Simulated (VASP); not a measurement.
Al5As, 6 atoms in the cell. Symmetry: F-43m, No. 216, cubic system. The conventional cell has a = 7.529 Å, b = 7.529 Å, c = 7.529 Å, α = 90.00°, β = 90.00°, γ = 90.00°. Al (site symmetry 3m) has 9 Al at 2.65 to 3.12 Å and 3 As at 3.12 Å within 3.5 Å. Within 4.1 Å of Al (site symmetry -43m) lie 12 Al at 3.12 Å and 4 As at 3.26 Å. As (site symmetry -43m) has 16 Al at 3.12 to 3.26 Å within 4.1 Å. The cell was generated, and may not be a known phase.

```yaml
Program: VASP 6.6.1
Task: relaxation of cell and atoms
Functional: PBE
Potentials_or_basis: VASP PAW PBE potentials, release 64 (Al, As)
Cutoff: 500 eV
k_mesh: 4 × 4 × 4
Occupations: gaussian, width 0.2 eV
Spin: no spin polarisation
Dipole_correction: no
Further_INCAR_settings: ALGO = Normal; EDIFF = 1e-07; IBRION = 2; EDIFFG = -0.08; NSW = 36; ISIF = 3
```

Potentials or basis: VASP PAW PBE potentials, release 64 (Al, As).

The run is started by

```bash
$ cat potpaw_PBE.64/Al/POTCAR potpaw_PBE.64/As/POTCAR > POTCAR
$ mpirun -np 1 vasp_std > vasp.out
```

Hardware: 1 thread of Intel(R) Xeon(R) Processor (Emerald Rapids), on a shared host.

**Question.** How long does it take, and how much memory?

**Answer.** Wall time 35 s on 1 thread of Intel(R) Xeon(R) Processor (Emerald Rapids) (shared host), peak memory 0.24 GiB. Counts: scf iterations 21, k points 8, ion steps 2.
